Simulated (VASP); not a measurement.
GaN, 6 atoms in the cell. The cell holds a slab with vacuum, 6 atoms: a = 3.180 Å, b = 4.498 Å, c = 19.180 Å, α = 90.00°, β = 90.00°, γ = 90.00°. 

* Program: VASP 6.6.1
* Task: single point
* Functional: r2SCAN
* Potentials or basis: VASP PAW PBE potentials, release 64 (Ga_d, N)
* Cutoff: 520 eV
* k mesh: 8 × 6 × 1
* Occupations: fermi-dirac, width 0.02 eV
* Spin: no spin polarisation
* Dipole correction: yes
* Further INCAR settings: ALGO = Normal; EDIFF = 1e-06; NBANDS = 36

Potentials or basis: VASP PAW PBE potentials, release 64 (Ga_d, N).

Launch:

```bash
$ cat potpaw_PBE.64/Ga_d/POTCAR potpaw_PBE.64/N/POTCAR > POTCAR
$ cp INCAR.step1 INCAR
$ mpirun -np 1 vasp_std > vasp.out
$ cp INCAR.step2 INCAR
$ mpirun -np 1 vasp_std > vasp.out
```

Hardware: 1 thread of Intel Xeon 8259CL (shared host).

How long does it take, and how much memory?

Wall time 22 min on 1 thread of Intel Xeon 8259CL, on a shared host, peak memory 0.46 GiB. Counts: k points 20.
